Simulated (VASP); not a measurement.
# AgPbBr3 (Pm-3m) in VASP: single point with PBE

Aim: the single point of AgPbBr3 with PBE.

Program: VASP 6.6.1. These are calculated values, not measurements. Logs are shortened: lines on timing, memory, paths and dates and some standing lists are left out, and cuts for length are marked.

### 1 The cell of the first run

The structure is cubic, space group Pm-3m (No. 221). The conventional cell has a = 5.309 Å, b = 5.309 Å, c = 5.309 Å, α = 90.00°, β = 90.00°, γ = 90.00°. Within 3.5 Å of Pb (site symmetry m-3m) lie 6 Br at 2.65 Å. Ag (site symmetry m-3m) has 12 Br at 3.75 Å and 8 Pb at 4.60 Å within 4.9 Å. Br (site symmetry 4/mmm) has 2 Pb at 2.65 Å within 3.5 Å.

### 2 Single point, PBE

POSCAR reads:

```
AgPbBr3
1.0
    5.3088420000      0.0000000000      0.0000000000
    0.0000000000      5.3088420000      0.0000000000
    0.0000000000      0.0000000000      5.3088420000
Pb Ag Br
1 1 3
Direct
    0.5000000000      0.5000000000      0.5000000000
    0.0000000000      0.0000000000      0.0000000000
    0.0000000000      0.5000000000      0.5000000000
    0.5000000000      0.0000000000      0.5000000000
    0.5000000000      0.5000000000      0.0000000000
```

INCAR.step1 reads:

```
ALGO = Normal
EDIFF = 1E-6
ENCUT = 400
GGA = PE
GGA_COMPAT = F
ISIF = 2
ISMEAR = 1
LASPH = T
LCHARG = T
LMAXMIX = 4
LORBIT = 11
LREAL = F
LWAVE = F
NBANDS = 31
NEDOS = 2001
NELM = 120
PREC = Accurate
SIGMA = 0.0155
```

KPOINTS.step1 reads:

```
k-points
0
Gamma
  5 5 5
```

INCAR.step2 reads:

```
ALGO = Normal
EDIFF = 1E-6
ENCUT = 400
GGA = PE
GGA_COMPAT = F
ICHARG = 11
ISIF = 2
ISMEAR = -5
LASPH = T
LCHARG = F
LMAXMIX = 4
LORBIT = 10
LREAL = F
LWAVE = F
NEDOS = 2001
NELM = 120
PREC = Accurate
SIGMA = 0.0155
```

KPOINTS.step2 reads:

```
k-points
0
Gamma
  8 8 8
```

Potentials or basis: VASP PAW PBE potentials, release 64 (Pb_d, Ag, Br).

Launch:

```sh
cat potpaw_PBE.64/Pb_d/POTCAR potpaw_PBE.64/Ag/POTCAR potpaw_PBE.64/Br/POTCAR > POTCAR
cp INCAR.step1 INCAR
cp KPOINTS.step1 KPOINTS
mpirun -np 1 vasp_std > vasp.out
cp INCAR.step2 INCAR
cp KPOINTS.step2 KPOINTS
mpirun -np 1 vasp_std > vasp.out
```

OUTCAR:

```text
EDIFF = 1E-6
   ENCUT = 400
   GGA = PE
   ICHARG = 11
   ISIF = 2
   ISMEAR = -5
   LASPH = T
   LORBIT = 10
   LREAL = F
   NELM = 120
   PREC = Accurate

 ion  position               nearest neighbor table
   1  0.500  0.500  0.500-   3 2.65   4 2.65   5 2.65   5 2.65   4 2.65   3 2.65
   2  0.000  0.000  0.000-
   3  0.000  0.500  0.500-   1 2.65   1 2.65
   4  0.500  0.000  0.500-   1 2.65   1 2.65
   5  0.500  0.500  0.000-   1 2.65   1 2.65

  LATTYP: Found a simple cubic cell.
 ALAT       =     5.3088420000

  Lattice vectors:

 A1 = (   5.3088420000,   0.0000000000,   0.0000000000)
 A2 = (   0.0000000000,   5.3088420000,   0.0000000000)
 A3 = (   0.0000000000,   0.0000000000,   5.3088420000)

Analysis of symmetry for initial positions (statically):
=====================================================================
 Subroutine PRICEL returns:
 Original cell was already a primitive cell.

 Routine SETGRP: Setting up the symmetry group for a
 simple cubic supercell.

 Subroutine GETGRP returns: Found 48 space group operations
 (whereof 48 operations were pure point group operations)
 out of a pool of 48 trial point group operations.

The static configuration has the point symmetry O_h .

Analysis of symmetry for dynamics (positions and initial velocities):
=====================================================================
 Subroutine PRICEL returns:
 Original cell was already a primitive cell.

 Routine SETGRP: Setting up the symmetry group for a
 simple cubic supercell.

 Subroutine GETGRP returns: Found 48 space group operations
 (whereof 48 operations were pure point group operations)
 out of a pool of 48 trial point group operations.

The dynamic configuration has the point symmetry O_h .

 Subroutine INISYM returns: Found 48 space group operations
 (whereof 48 operations are pure point group operations),
 and found     1 'primitive' translations

----------------------------------------------------------------------------------------

                                     Primitive cell

  volume of cell :     149.6234

  direct lattice vectors                    reciprocal lattice vectors
     5.308842000  0.000000000  0.000000000     0.188364996  0.000000000  0.000000000
     0.000000000  5.308842000  0.000000000     0.000000000  0.188364996  0.000000000
     0.000000000  0.000000000  5.308842000     0.000000000  0.000000000  0.188364996

  length of vectors
     5.308842000  5.308842000  5.308842000     0.188364996  0.188364996  0.188364996

  position of ions in fractional coordinates (direct lattice)
     0.500000000  0.500000000  0.500000000
     0.000000000  0.000000000  0.000000000
     0.000000000  0.500000000  0.500000000
     0.500000000  0.000000000  0.500000000
     0.500000000  0.500000000  0.000000000

  ion indices of the primitive-cell ions
   primitive index   ion index
                 1           1
                 2           2
                 3           3
                 4           4
                 5           5

----------------------------------------------------------------------------------------

 KPOINTS: k-points

Automatic generation of k-mesh.
 Grid dimensions read from file:
 generate k-points for:    8    8    8

 Generating k-lattice:

  Cartesian coordinates                     Fractional coordinates (reciprocal lattice)
     0.023545624  0.000000000  0.000000000     0.125000000  0.000000000  0.000000000
     0.000000000  0.023545624  0.000000000     0.000000000  0.125000000  0.000000000
     0.000000000  0.000000000  0.023545624     0.000000000  0.000000000  0.125000000

  Length of vectors
     0.023545624  0.023545624  0.023545624

  Shift w.r.t. Gamma in fractional coordinates (k-lattice)
     0.000000000  0.000000000  0.000000000

 TETIRR: Found    250 inequivalent tetrahedra from     3072

 Subroutine IBZKPT returns following result:
 ===========================================

 Found     35 irreducible k-points:

 Following reciprocal coordinates:
            Coordinates               Weight
  0.000000  0.000000  0.000000      1.000000
  0.125000  0.000000  0.000000      6.000000
  0.250000  0.000000  0.000000      6.000000
  0.375000  0.000000  0.000000      6.000000
  0.500000  0.000000  0.000000      3.000000
  0.125000  0.125000  0.000000     12.000000
[... 16 lines left out ...]
  0.375000  0.375000  0.125000     24.000000
  0.500000  0.375000  0.125000     24.000000
 [... further k-points ...]
   k-points           NKPTS =     35   k-points in BZ     NKDIM =     35   number of bands    NBANDS=     27
   number of dos      NEDOS =   2001   number of ions     NIONS =      5
   total plane-waves  NPLWV =  46656
   dimension x,y,z NGX =    36 NGY =   36 NGZ =   36
   dimension x,y,z NGXF=    72 NGYF=   72 NGZF=   72
   ions per type =               1   1   3
   NGX,Y,Z   is equivalent  to a cutoff of  11.27, 11.27, 11.27 a.u.
   NGXF,Y,Z  is equivalent  to a cutoff of  22.55, 22.55, 22.55 a.u.
 SYSTEM =  unknown system
   PREC   = accura    normal or accurate (medium, high low for compatibility)
   ISTART =      0    job   : 0-new  1-cont  2-samecut
   ICHARG =     11    charge: 1-file 2-atom 10-const
   ISPIN  =      1    spin polarized calculation?
   LNONCOLLINEAR =      F non collinear calculations
   LSORBIT =      F    spin-orbit coupling
   LASPH  =      T    aspherical Exc in radial PAW
   ENCUT  =  400.0 eV  29.40 Ry    5.42 a.u.   8.66  8.66  8.66*2*pi/ulx,y,z
   NELM   =    120;   NELMIN=  2; NELMDL=  0     # of ELM steps
   EDIFF  = 0.1E-05   stopping-criterion for ELM
   LREAL  =      F    real-space projection
   EDIFFG = 0.1E-04   stopping-criterion for IOM
   NSW    =      0    number of steps for IOM
   IBRION =     -1    ionic relax: 0-MD 1-quasi-New 2-CG
   NFREE  =      0    steps in history (QN), initial steepest desc. (CG)
   ISIF   =      2    stress and relaxation
   ISYM   =      2    0-nonsym 1-usesym 2-fastsym
   POTIM  = 0.5000    time-step for ionic-motion
   TEBEG  =    0.0;   TEEND  =   0.0 temperature during run
   PSTRESS=    0.0 pullay stress
   NELECT =      46.0000    total number of electrons
   NUPDOWN=      -1.0000    fix difference up-down
   EMIN   =  10.00;   EMAX   =-10.00  energy-range for DOS
   EFERMI =   0.00;   METHOD = LEGACY
   ISMEAR =    -5;   SIGMA  =   0.02  broadening in eV -4-tet -1-fermi 0-gaus
   EFERMI_NEDOS =   21; number of points for ismear=-14 and -15
   IALGO  =     38    algorithm
   IMIX   =      4    mixing-type and parameters
     AMIX     =   0.40;   BMIX     =  1.00
     AMIX_MAG =   1.60;   BMIX_MAG =  1.00
  volume/ion in A,a.u.               =      29.92       201.94
  Fermi-wavevector in a.u.,A,eV,Ry     =   1.104912  2.087981 16.610404  1.220830
  Thomas-Fermi vector in A             =   2.241391
   LORBIT       =     10    0 simple, 1 ext, 2 COOP (PROOUT), +10 PAW based schemes
   GGA     = PE    functional components
   LHFCALC =     F    Hartree Fock is set to
   AEXX    =    0.0000 exact exchange contribution
   IVDW    =     0    specifies the selected vdW correction
   LEPSILON=     F    determine dielectric tensor
   LRPA    =     F    only Hartree local field effects (RPA)
 non-spin polarized calculation
 Fermi weights with tetrahedron method with Bloechl corrections
  energy-cutoff  :      400.00
  volume of cell :      149.62
 maximum number of plane-waves:      2800
 NGX is ok and might be reduce to    36

 number of electron      46.0000033 magnetization

 Free energy of the ion-electron system (eV)
  ---------------------------------------------------
  ext. energy  EPLUGINS =         0.00000000
  ---------------------------------------------------
  free energy    TOTEN  =       -11.23554907 eV

  energy without entropy =      -11.23554907  energy(sigma->0) =      -11.23554907

 E-fermi :   3.4154     XC(G=0):  -8.7586

 val. band max:        3.5650250336   @ k =   0.5000   0.3750   0.2500
 cond. band min:       3.4000786233   @ k =   0.2500   0.0000   0.0000
 fundamental gap:     -0.1649464103
 Fermi energy:         3.4153625091

 k-point     1 :       0.0000    0.0000    0.0000
  band No.  band energies     occupation
      1     -14.0639      2.00000
      2     -14.0639      2.00000
      3     -13.3828      2.00000
      4     -13.3828      2.00000
      5     -13.3828      2.00000
      6     -12.9804      2.00000
[... 19 lines left out ...]
     26       9.0637      0.00000
     27       9.2325      0.00000

 k-point     2 :       0.1250    0.0000    0.0000
  band No.  band energies     occupation
      1     -14.0637      2.00000
      2     -14.0332      2.00000
      3     -13.3837      2.00000
      4     -13.3837      2.00000
      5     -13.3828      2.00000
      6     -12.9431      2.00000
[... 19 lines left out ...]
     26       8.9556      0.00000
     27       9.0052      0.00000

 k-point     3 :       0.2500    0.0000    0.0000
  band No.  band energies     occupation
      1     -14.0633      2.00000
      2     -13.9598      2.00000
      3     -13.3857      2.00000
      4     -13.3857      2.00000
      5     -13.3828      2.00000
      6     -12.8202      2.00000
[... 594 lines left out ...]
      1     -13.9469      2.00000
      2     -13.7104      2.00000
      3     -13.3926      2.00000
      4     -13.3884      2.00000
      5     -13.3884      2.00000
      6     -12.3533      2.00000
[... 19 lines left out ...]
     26       6.9576      0.00000
     27       7.4296      0.00000

 k-point    24 :       0.5000    0.3750    0.1250
  band No.  band energies     occupation
      1     -13.9417      2.00000
      2     -13.6666      2.00000
      3     -13.3934      2.00000
      4     -13.3892      2.00000
      5     -13.3884      2.00000
      6     -12.1810      2.00000
[... 19 lines left out ...]
     26       6.8402      0.00000
     27       7.6271      0.00000

 [... further k-points ...]

------------------------ aborting loop because EDIFF is reached ----------------------------------------

  FORCE on cell =-STRESS in cart. coord.  units (eV):
  Direction    XX          YY          ZZ          XY          YZ          ZX
  --------------------------------------------------------------------------------------
  -------------------------------------------------------------------------------------
  Total        8.5263533      8.5263533      8.5263533      0.0000000     -0.0000000      0.0000000
  in kB       91.3007840     91.3007840     91.3007840      0.0000000     -0.0000000      0.0000000
  external PRESSURE =      91.3007840 kB  Pullay stress =       0.0000000 kB

 VOLUME and BASIS-vectors are now :
 -----------------------------------------------------------------------------
  energy-cutoff  :      400.00
  volume of cell :      149.62
      direct lattice vectors                 reciprocal lattice vectors
     5.308842000  0.000000000  0.000000000     0.188364996  0.000000000  0.000000000
     0.000000000  5.308842000  0.000000000     0.000000000  0.188364996  0.000000000
     0.000000000  0.000000000  5.308842000     0.000000000  0.000000000  0.188364996

 POSITION                                       TOTAL-FORCE (eV/Angst)
 -----------------------------------------------------------------------------------
      2.65442      2.65442      2.65442         0.000000      0.000000      0.000000
      0.00000      0.00000      0.00000         0.000000      0.000000      0.000000
      0.00000      2.65442      2.65442         0.000000      0.000000      0.000000
      2.65442      0.00000      2.65442         0.000000      0.000000      0.000000
      2.65442      2.65442      0.00000         0.000000      0.000000      0.000000
 -----------------------------------------------------------------------------------
    total drift:                                0.000000      0.000000      0.000000

  FREE ENERGIE OF THE ION-ELECTRON SYSTEM (eV)
  ---------------------------------------------------
  free  energy   TOTEN  =       -11.2355490736 eV

  energy  without entropy=      -11.2355490736  energy(sigma->0) =      -11.23554907

 total charge

# of ion       s       p       d       tot
------------------------------------------
    1        1.438   0.724   9.909  12.071
    2        0.191   0.028   9.387   9.606
    3        1.625   3.257   0.026   4.908
    4        1.625   3.257   0.026   4.908
    5        1.625   3.257   0.026   4.908
--------------------------------------------------
tot          6.503  10.524  19.374  36.402
```

Wall time 1.9 min (1 thread of Intel Xeon (Emerald Rapids), shared host); peak memory 0.26 GiB.

Results:

| Quantity | Value |
| --- | --- |
| Valence electrons inside the program's atomic spheres | Pb 12.07; Ag 9.61; Br 4.91 |

Caveat: spin-orbit coupling is left out, which moves the levels of the heavy elements.
